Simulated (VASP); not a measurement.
A run of VASP 6.6.1 is set up as follows.

The input INCAR:

```
PREC = Accurate
ENCUT = 600
EDIFF = 1E-7
ISMEAR = -1
SIGMA = 0.05
LREAL = False
LASPH = True
NELM = 150
ALGO = Normal
ISIF = 3
LWAVE = False
LCHARG = False
LNONCOLLINEAR = True
MAGMOM = 0 0 0 0 0 0
LORBIT = 11
LSORBIT = True
GGA_COMPAT = False
LORBMOM = True
GGA = PE
IBRION = 2
NSW = 80
EDIFFG = -0.02
```

Contents of KPOINTS:

```
Automatic mesh
0
Gamma
  5 5 5
```

File POSCAR:

```
RbBr
1.0
    0.0000000000      3.4270000000      3.4270000000
    3.4270000000      0.0000000000      3.4270000000
    3.4270000000      3.4270000000      0.0000000000
Rb Br
1 1
Direct
    0.0000000000      0.0000000000      0.0000000000
    0.5000000000      0.5000000000      0.5000000000
```

Potentials or basis: VASP PAW PBE potentials, release 64 (Rb_sv, Br).

Run with:

```bash
$ cat potpaw_PBE.64/Rb_sv/POTCAR potpaw_PBE.64/Br/POTCAR > POTCAR
$ mpirun -np 1 vasp_ncl > vasp.out
```

Problem. Predict the relaxed cell.

Solution. a = 4.975 Å, b = 4.975 Å, c = 4.975 Å, α = 60.00°, β = 60.00°, γ = 60.00°.

Problem. Predict the space group after relaxing (to 0.1 Å).

Solution. Fm-3m (No. 225).

Problem. What does it give for the relaxed volume?

Solution. 43.53 Å³/atom.

Problem. Estimate the net moment.

Solution. 0.00 μB per cell.

Moments on the atoms (μB; x, y, z):
```
Rb  0.00 0.00 0.00
Br  0.00 0.00 0.00
```

PBE usually gives volumes a little too large and moduli too small. Zero-point motion and thermal expansion aren't in these numbers.

The PBE cell relaxation with spin-orbit coupling behind this (2 atoms in its input) took 2.7 min on one MPI rank of Intel Xeon Platinum 8488C (Sapphire Rapids). The host was shared with other jobs, which can slow a run.
